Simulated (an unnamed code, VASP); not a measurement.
Two plane-wave programs on La3Sn3Pt2

```
CELL_PARAMETERS angstrom
8.79315 0.00000 0.00000
-4.39657 7.61509 0.00000
0.00000 0.00000 5.42882
ATOMIC_POSITIONS crystal
La 0.33333 0.66667 0.50000
La 0.66667 0.33333 0.50000
La 0.00000 0.00000 0.00000
Sn 0.50000 0.00000 0.00000
Sn 0.00000 0.50000 0.00000
Sn 0.50000 0.50000 0.00000
Pt 0.33333 0.66667 0.00000
Pt 0.66667 0.33333 0.00000
```

Alike in both runs: functional PBE; k mesh 3 × 3 × 3; occupations gaussian, width 0.2 eV; no spin polarisation.

The unnamed code relaxed the structure, and its values are those at the end. VASP's run is a single point on that final structure, the one shown.

```csv
,VASP,unnamed code
version,VASP 6.6.1,unnamed code
potentials or method,"VASP PAW PBE potentials, release 64 (La, Sn_d, Pt)","scalar-relativistic, plane waves, PAW"
plane-wave cutoff (eV),520,420
valence electrons in the cell,95,111
```

VASP gave:

| Quantity | Value |
| --- | --- |
| gap on the k mesh at the Fermi level (eV) | none |
| pressure (GPa) | 0.0 |

Q: Estimate the unnamed code's values.

A: gap on the k mesh at the Fermi level (eV): none; pressure (GPa): 0.1.

A gap of «none» marks a metal or a gap that the smearing closes. The functional is the same, so the differences come from potentials, cutoffs and numerics. VASP's potentials hold 95 valence electrons a cell and the unnamed code's 111, so a difference there can come from the potentials and not from the codes.

The k mesh is coarse, so the values compare programs but aren't converged. Spin-orbit coupling is off throughout.

Run times:

- unnamed code: 8.7 min of wall time on 1 thread of an Intel Xeon at 2.5 GHz (Skylake/Cascade Lake), started by `dft run input.yaml --threads 1 --pin off --max-ram 2560MiB --backend cpu --events-out ev --progress --plain --runs-dir out`.

Each time is that of a single run on a host shared with other jobs, which can slow it. The unnamed code's time covers its whole relaxation, of 11 steps. The unnamed code was a development build. These times show the scale of the cost.
